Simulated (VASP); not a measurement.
Input of a VASP 6.6.1 run:

Contents of INCAR:

```
SYSTEM = LiH
  PREC = Accurate
  ENCUT = 750
  EDIFF = 1E-6
  ISMEAR = -1
  SIGMA = 0.001
  LREAL = .False.
  LASPH = .True.
  NELM = 120
  ALGO = Normal
  ISIF = 2
  LWAVE = .False.
  LCHARG = .False.
  GGA = PS
  NBANDS = 9
  GGA_COMPAT = .False.
```

The input KPOINTS:

```
regular mesh
0
Gamma
  8 8 8
  0 0 0
```

Contents of POSCAR:

```
LiH
1.0
    0.0000000000      2.1451220099      2.1451220099
    2.1451220099      0.0000000000      2.1451220099
    2.1451220099      2.1451220099      0.0000000000
Li H
1 1
Direct
    0.0000000000      0.0000000000      0.0000000000
    0.2500000000      0.2500000000      0.2500000000
```

Potentials or basis: VASP PAW PBE potentials, release 64 (Li_sv, H).

Command:

```sh
$ cat potpaw_PBE.64/Li_sv/POTCAR potpaw_PBE.64/H/POTCAR > POTCAR
$ mpirun -np 1 vasp_std > vasp.out
```

Q: Estimate the pressure.

A: -0.7 GPa.

Q: What does it give for the band gap on the k mesh?

A: 3.97 eV (least direct gap 5.09 eV).

Caveat: the structure was generated, so it needn't be the stable form of LiH; the PAW data sets were made with another functional, which shifts forces and pressure a little. A k mesh can miss the band edges.

Cost: the PBEsol single point behind this (2 atoms in its input) took 7 s on one MPI rank of Intel Xeon Platinum 8259CL (Skylake/Cascade Lake). The host was shared with other jobs, which can slow a run.
